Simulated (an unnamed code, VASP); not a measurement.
Two plane-wave programs on Ga

```
Ga
1.0
     4.36532    0.00000    0.00000
     0.00000    4.36532    0.00000
     0.00000    0.00000    4.36532
Ga
4
Direct
  0.87500 0.12500 0.62500
  0.37500 0.37500 0.37500
  0.12500 0.62500 0.87500
  0.62500 0.87500 0.12500
```

Alike in both runs: functional PBE; k mesh 10 × 10 × 10; occupations gaussian, width 0.1 eV; no spin polarisation.

The unnamed code relaxed the structure, and its values are those at the end. VASP's run is a single point on that final structure, the one shown.

```csv
,VASP,unnamed code
version,VASP 6.6.1,unnamed code
potentials or method,"VASP PAW PBE potentials, release 64 (Ga_d)","scalar-relativistic, plane waves, PAW"
plane-wave cutoff (eV),520,420
valence electrons in the cell,52,52
```

VASP gave:

```
gap on the k mesh at the Fermi level (eV) : none
pressure (GPa)                            : 0.2
```

Task: What did the unnamed code give for the same quantities?

Result: gap on the k mesh at the Fermi level (eV): none; pressure (GPa): 0.0.

A gap of «none» marks a metal or a gap that the smearing closes.

How long it took:

- unnamed code: 33 s of wall time on 1 thread of an Arm Neoverse V2, started by `dft run input.yaml --threads 1 --pin off --max-ram 2560MiB --backend cpu --events-out ev --progress --plain --runs-dir out`.

Each run was timed once on a host shared with other jobs, which can slow it. The unnamed code's time covers its whole relaxation, of 3 steps. The unnamed code was a development build. These times show the scale of the cost.
